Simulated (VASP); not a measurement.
# MgSnO2 in VASP: further runs, part 2 of 2

VASP 6.6.1.

## Step 3: Single point, PBE

Contents of INCAR:

```
SYSTEM = MgSnO2
PREC = Accurate ; ENCUT = 750
EDIFF = 1E-6 ; ISMEAR = 0
SIGMA = 0.1 ; LREAL = .FALSE.
LASPH = .TRUE. ; NELM = 120
ALGO = Normal ; ISIF = 2
LWAVE = .FALSE. ; LCHARG = .FALSE.
GGA = PE ; NBANDS = 46
GGA_COMPAT = .FALSE.
```

Contents of KPOINTS:

```
regular mesh
0
G
  6 6 1
  0 0 0
```

Contents of POSCAR:

```
MgSnO2
1.0
    3.1504536219      0.0131480527      0.4059794272
   -1.5716936790      2.7301350437     -0.4098598713
    1.5139593869     -0.8573131924     12.7843792260
Mg Sn O
2 2 4
Direct
    0.0000392184      0.0000423417      0.9999983512
    0.0000072730      0.0000877453      0.5000041636
    0.5005437604      0.5003568677      0.2500021997
    1.4993045226      1.4992682024      0.7499983124
    0.3893232956      0.6108491117      0.4140138252
    0.3894380722      0.6108750525      0.9140127827
    0.6106558729      0.3892272207      0.0859857464
    0.6106879847      0.3892934582      0.5859846188
```

Potentials or basis: VASP PAW PBE potentials, release 64 (Mg_sv, Sn_d, O).

Started as:

```console
$ cat potpaw_PBE.64/Mg_sv/POTCAR potpaw_PBE.64/Sn_d/POTCAR potpaw_PBE.64/O/POTCAR > POTCAR
$ mpirun -np 1 vasp_std > vasp.out
```

It took 2.4 min on 1 thread of Intel Xeon Platinum 8375C at 2.90GHz (Ice Lake), shared host; peak memory 0.38 GiB.

Results (log left out):

```yaml
Free_energy: -44.3089 eV
Pressure: 0.0 GPa
Largest_force: 0.037 eV/Å
Band_gap_on_the_k_mesh: 0.20 eV
```

Forces in eV/Å, atoms in the order of the input:
```
Mg   0.000  0.000  0.000
Mg   0.000  0.000  0.000
Sn   0.000  0.000 -0.001
Sn   0.000  0.000  0.000
O   -0.005  0.001  0.037
O   -0.005  0.001  0.036
O    0.005 -0.001 -0.036
O    0.005 -0.001 -0.036
```

Stress tensor (GPa, compression positive):
```
-0.24  0.01  0.00
 0.01 -0.23  0.03
 0.00  0.03  0.44
```

Levels at points of the mesh, in eV from the valence-band top:
```
           k point  band 33  band 34  band 35  band 36  band 37  band 38  band 39  band 40
(0.00, 0.00, 0.00)    -1.19    -1.03    -1.01    -0.11     2.93     4.37     6.90     7.79
(0.50, 0.00, 0.00)    -1.67    -1.40    -1.35    -0.96     0.43     0.92     5.81     5.93
(0.00, 0.50, 0.00)    -1.67    -1.40    -1.34    -0.96     0.43     0.92     5.81     5.93
(0.50, 0.50, 0.00)    -1.64    -1.39    -1.37    -0.94     0.37     0.93     5.92     6.04
```

Caveat: the k points lie up to 0.51 Å⁻¹ apart; spin-orbit coupling is left out, which moves the levels of the heavy elements; an odd mesh through Γ misses points on the zone boundary, where band edges can lie.

## Step 4: Single point, PBE

Contents of INCAR:

```
SYSTEM = MgSnO2
  ALGO = Normal
  EDIFF = 1E-6
  ENCUT = 750
  GGA = PE
  GGA_COMPAT = .FALSE.
  ISIF = 2
  ISMEAR = 0
  LASPH = .TRUE.
  LCHARG = .FALSE.
  LREAL = .FALSE.
  LWAVE = .FALSE.
  NBANDS = 26
  NELM = 120
  PREC = Accurate
  SIGMA = 0.1
```

Contents of KPOINTS:

```
k-points
0
G
  6 6 6
  0 0 0
```

Contents of POSCAR:

```
MgSnO2
1.0
    1.5854173525      0.9153411353      6.1929406158
   -1.5854173525      0.9153411353      6.1929406158
    0.0000000000     -1.8306822705      6.1929406158
Mg Sn O
1 1 2
Direct
    0.0000000000      0.0000000000      0.0000000000
    0.5000000000      0.5000000000      0.5000000000
    0.6093020814      0.6093020814      0.6093020814
    0.3906979186      0.3906979186      0.3906979186
```

Potentials or basis: VASP PAW PBE potentials, release 64 (Mg_sv, Sn_d, O).

Started as:

```console
$ cat potpaw_PBE.64/Mg_sv/POTCAR potpaw_PBE.64/Sn_d/POTCAR potpaw_PBE.64/O/POTCAR > POTCAR
$ mpirun -np 1 vasp_std > vasp.out
```

OUTCAR:

```text
SYSTEM = MgSnO2
   EDIFF = 1E-6
   ENCUT = 750
   GGA = PE
   ISIF = 2
   ISMEAR = 0
   LASPH = .TRUE.
   LREAL = .FALSE.
   NELM = 120
   PREC = Accurate

 ion  position               nearest neighbor table
   1  0.000  0.000  0.000-   3 2.12   3 2.12   4 2.12   4 2.12   3 2.12   4 2.12
   2  0.500  0.500  0.500-   3 2.03   4 2.03
   3  0.609  0.609  0.609-   2 2.03   1 2.12   1 2.12   1 2.12
   4  0.391  0.391  0.391-   2 2.03   1 2.12   1 2.12   1 2.12

  LATTYP: Found a trigonal (rhomboedric) cell.
[... 896 lines left out ...]
  Direction    XX          YY          ZZ          XY          YZ          ZX
  --------------------------------------------------------------------------------------
  -------------------------------------------------------------------------------------
  Total       -0.0280279     -0.0280279      0.1791047      0.0000000      0.0000000      0.0000000
  in kB       -0.8327713     -0.8327713      5.3216063      0.0000000      0.0000000      0.0000000
  external PRESSURE =       1.2186879 kB  Pullay stress =       0.0000000 kB

 VOLUME and BASIS-vectors are now :
 -----------------------------------------------------------------------------
  energy-cutoff  :      750.00
  volume of cell :       53.92
      direct lattice vectors                 reciprocal lattice vectors
     1.585417352  0.915341135  6.192940616     0.315374371  0.182081478  0.053824726
    -1.585417352  0.915341135  6.192940616    -0.315374371  0.182081478  0.053824726
     0.000000000 -1.830682271  6.192940616     0.000000000 -0.364162956  0.053824726

 POSITION                                       TOTAL-FORCE (eV/Angst)
 -----------------------------------------------------------------------------------
      0.00000      0.00000      0.00000         0.000000     -0.000000      0.000000
      0.00000      0.00000      9.28941        -0.000000     -0.000000      0.000000
      0.00000      0.00000     11.32011         0.000000      0.000000      0.053543
      0.00000      0.00000      7.25871         0.000000     -0.000000     -0.053543
 -----------------------------------------------------------------------------------
    total drift:                                0.000000      0.000000      0.000000

  FREE ENERGIE OF THE ION-ELECTRON SYSTEM (eV)
  ---------------------------------------------------
  free  energy   TOTEN  =       -22.1609148854 eV

  energy  without entropy=      -22.1592976879  energy(sigma->0) =      -22.16010629
```

OSZICAR:

```text
N       E                     dE             d eps       ncg     rms          rms(c)
DAV:   1     0.448519009195E+03    0.44852E+03   -0.24241E+04  1750   0.253E+03
DAV:   2     0.240309527504E+02   -0.42449E+03   -0.40459E+03  1776   0.618E+02
DAV:   3    -0.248025277927E+02   -0.48833E+02   -0.48189E+02  2054   0.180E+02
DAV:   4    -0.267708413943E+02   -0.19683E+01   -0.19590E+01  2326   0.350E+01
DAV:   5    -0.268229591904E+02   -0.52118E-01   -0.52068E-01  2106   0.534E+00    0.129E+01
DAV:   6    -0.222787568939E+02    0.45442E+01   -0.16198E+01  2260   0.436E+01    0.603E+00
DAV:   7    -0.221902083906E+02    0.88549E-01   -0.16035E+00  1884   0.802E+00    0.268E+00
DAV:   8    -0.221597597126E+02    0.30449E-01   -0.19335E-01  2236   0.321E+00    0.801E-01
DAV:   9    -0.221611438461E+02   -0.13841E-02   -0.17177E-02  2704   0.111E+00    0.181E-01
DAV:  10    -0.221611064508E+02    0.37395E-04   -0.87294E-03  2168   0.786E-01    0.858E-02
DAV:  11    -0.221608838349E+02    0.22262E-03   -0.13874E-03  2620   0.380E-01    0.454E-02
DAV:  12    -0.221609173447E+02   -0.33510E-04   -0.21305E-04  2206   0.119E-01    0.159E-02
DAV:  13    -0.221609147176E+02    0.26271E-05   -0.36968E-05  2406   0.505E-02    0.463E-03
DAV:  14    -0.221609148854E+02   -0.16779E-06   -0.43884E-06  2236   0.208E-02
   1 F= -.22160915E+02 E0= -.22160106E+02  d E =-.161720E-02
```

Wall time 3.8 min (1 thread of Intel Xeon Platinum 8259CL at 2.50GHz (Skylake/Cascade Lake), shared host); peak memory 0.52 GiB.

What came out:

| Property | Result |
| --- | --- |
| Free energy | -22.1609 eV |
| Pressure | 0.1 GPa |
| Largest force | 0.054 eV/Å |
| Band gap on the k mesh | 0.18 eV |

Forces on the atoms (eV/Å):
```
Mg   0.000  0.000  0.000
Sn   0.000  0.000  0.000
O    0.000  0.000  0.054
O    0.000  0.000 -0.054
```

Caveat: spin-orbit coupling is left out, which moves the levels of the heavy elements.

## Step 5: Summary

```csv
cell,k mesh,cutoff (eV),mended,gap on the mesh (eV),pressure (GPa),largest force (eV/Å)
"a = 3.177, b = 3.177, c = 12.902 Å, angles 104.1, 76.0, 120.2°, 8 atoms, atomic positions A",6 × 6 × 1,600,-,0.20,0.1,0.03
"a = 3.177, b = 3.177, c = 12.902 Å, angles 104.1, 76.0, 120.2°, 8 atoms, atomic positions A",6 × 6 × 1,750,yes,0.20,0.0,0.04
"a = 6.458 Å, angles 28.4°, 4 atoms, atomic positions B",6 × 6 × 6,750,yes,0.18,0.1,0.05
```

Alike in all rows: task single point; level PBE; potentials or basis VASP PAW PBE potentials, release 64 (Mg_sv, Sn_d, O); no spin polarisation; smearing gaussian 0.1 eV.

Caveats: some runs use coarse meshes; spin-orbit coupling is left out, which moves the levels of the heavy elements; an odd mesh through Γ misses points on the zone boundary, where band edges can lie (at least some runs); the cutoff is under 1.25 times the usual one of these potentials, so pressure, stress and relaxed cells hold a basis-set (Pulay) error (at least some runs).

Absolute energies hang on the potentials; compare differences alone.
